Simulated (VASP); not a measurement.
A run of VASP 6.6.1:

File POSCAR:

```
Bi
1.0
   -2.4531850000      2.4531850000      2.6377770000
    2.4531850000     -2.4531850000      2.6377770000
    2.4531850000      2.4531850000     -2.6377770000
Bi
1
Direct
    0.0000000000      0.0000000000      0.0000000000
```

Contents of INCAR.step1:

```
SYSTEM = Bi
PREC = Accurate
ENCUT = 520
ISMEAR = -1
SIGMA = 0.0139
LREAL = .FALSE.
LASPH = .TRUE.
NELM = 80
NBANDS = 14
GGA = PE
ALGO = Normal
EDIFF = 1E-4
LWAVE = .TRUE.
LCHARG = .FALSE.
```

Contents of INCAR.step2:

```
SYSTEM = Bi
PREC = Accurate
ENCUT = 520
EDIFF = 1E-6
ISMEAR = -1
SIGMA = 0.0139
LREAL = .FALSE.
LASPH = .TRUE.
NELM = 80
ALGO = Normal
ISIF = 2
LWAVE = .FALSE.
LCHARG = .TRUE.
METAGGA = R2SCAN
LMIXTAU = .TRUE.
LELF = .TRUE.
LVHAR = .TRUE.
NBANDS = 14
ISTART = 1
```

Contents of KPOINTS:

```
Automatic mesh
0
G
  10 10 10
  0 0 0
```

Potentials or basis: VASP PAW PBE potentials, release 64 (Bi_d).

The run is started by

```sh
$ cat potpaw_PBE.64/Bi_d/POTCAR > POTCAR
$ cp INCAR.step1 INCAR
$ mpirun -np 1 vasp_std > vasp.out
$ cp INCAR.step2 INCAR
$ mpirun -np 1 vasp_std > vasp.out
```

Hardware: 1 thread of Intel(R) Xeon(R) Platinum 8488C (Sapphire Rapids) (shared host).

Task: Estimate the wall time of this run.

Result: Wall time 2.9 min on 1 thread of Intel(R) Xeon(R) Platinum 8488C (Sapphire Rapids) (shared host), peak memory 0.23 GiB. Counts: k points 102.
